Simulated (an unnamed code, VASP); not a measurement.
**Sc: VASP beside the unnamed code**

```xyz
1
Lattice="0.0000 1.7175 1.7175 1.7175 0.0000 1.7175 1.7175 1.7175 0.0000" Properties=species:S:1:pos:R:3 pbc="T T T"
Sc    0.0000    0.0000    0.0000
```

Change from the starting cell: volume scaled by 0.409, to set the pressure.

Alike in both runs: task single point; functional PBE; k mesh 19 × 19 × 19; occupations fermi-dirac, width 0.1 eV; no spin polarisation.

|  | VASP | unnamed code |
| --- | --- | --- |
| version | VASP 6.6.1 | unnamed code |
| potentials or method | VASP PAW PBE potentials, release 64 (Sc_sv) | PAW with the unnamed code's default frozen-core files, scalar-relativistic |
| plane-wave cutoff (eV) | 500 | 420 |
| valence electrons in the cell | 11 | 11 |

|  | VASP | unnamed code | unnamed code less VASP |
| --- | --- | --- | --- |
| pressure (GPa) | 162.3 | 158.5 | -3.82 |

Both programs put the cell under a high pressure, so it lies far from rest at this level.

Noted on VASP's run: the cell as given lies far from equilibrium.

Run times:

- unnamed code: 1.9 s of wall time on 1 thread of an Arm Neoverse V2, started by `dft run input.yaml --threads 1 --pin off --max-ram 3584MiB --backend cpu --events-out ev --progress --plain --runs-dir out`.

Each time is that of a single run on a shared host, so it is rough. A time includes anything else that the run computed. The unnamed code was a development build.
